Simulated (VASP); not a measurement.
**GaSb (zincblende type): single point with PBEsol**

The system is GaSb (zincblende type).

```
Ga Sb
1.0
     0.00000    2.63328    2.63328
     2.63328    0.00000    2.63328
     2.63328    2.63328    0.00000
Ga Sb
1 1
Direct
  0.00000 0.00000 0.00000
  0.25000 0.25000 0.25000
```

```
Program             : VASP 6.6.1
Task                : single point
Functional          : PBEsol
Potentials or basis : VASP PAW PBE potentials, release 64 (Ga_d, Sb)
Cutoff              : 500 eV
k mesh              : 11 × 11 × 11
Occupations         : fermi-dirac, width 0.05 eV
Spin                : no spin polarisation
```

| Item | Value |
| --- | --- |
| Pressure | 65.0 GPa |
| Band gap on the k mesh | zero (bands 9 and 10 overlap by 0.24 eV) |

Levels at points of the mesh, in eV from the Fermi level:
| k point | band 6 | band 7 | band 8 | band 9 | band 10 | band 11 | band 12 | band 13 |
| --- | --- | --- | --- | --- | --- | --- | --- | --- |
| (0.00, 0.00, 0.00) | -15.51 | 0.22 | 0.22 | 0.22 | 2.57 | 2.57 | 2.57 | 3.75 |

It took 46 s on 1 thread of Intel Xeon 8481C, with other jobs on the host, peak memory 0.18 GiB.

Caveat: the cell stands under pressure; semilocal functionals underestimate gaps, and a narrow one can read as zero; the PAW data sets were made with another functional, which shifts forces and pressure a little; spin-orbit coupling is left out, which moves the levels of the heavy elements.
